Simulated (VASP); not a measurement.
Crystal: ZnO.

```xyz
4
Lattice="3.1218 0.0000 0.0000 -1.5609 2.8019 0.0000 0.0000 0.0000 5.2110" Properties=species:S:1:pos:R:3 pbc="T T T"
Zn    0.0000    1.8813    0.0003
Zn    1.5609    0.9206    2.6058
O     0.0000    1.8890    1.9538
O     1.5609    0.9129    4.5592
```

This cell differs from its parent crystal: uniaxial x strain -3.5%.

Base run:

```yaml
Program: VASP 6.6.1
Functional: r2SCAN
Potentials_or_basis: VASP PAW PBE potentials, release 64 (Zn, O)
Cutoff: 660 eV
k_mesh: 12 × 12 × 6
Occupations: gaussian, width 0.01 eV
Spin: no spin polarisation
```

Its results: band gap on the k mesh 1.23 eV; pressure 6.5 GPa; largest force 0.011 eV/Å.

Q: The run is repeated on the same cell with these changes: functional from r2SCAN to PBE; cutoff from 660 eV to 600 eV; occupations from gaussian, width 0.01 eV to fermi-dirac, width 0.02 eV. What comes out?

A: Band gap on the k mesh 0.78 eV; pressure 13.0 GPa; largest force 0.020 eV/Å.

Caveats: the cell stands under pressure; the PAW data sets were made with another functional, which shifts forces and pressure a little (at least some runs); semilocal functionals underestimate gaps, and a narrow one can read as zero (at least some runs).

Wall time of the runs with 4 atoms in the input: PBE single point, 6.5 min; r2SCAN single point, 31 min. They ran on one MPI rank of AMD EPYC 9755. Launch command: `mpirun -np 1 vasp_std > vasp.out`. This isn't a like-for-like benchmark. The hosts were shared, so the times are rough.
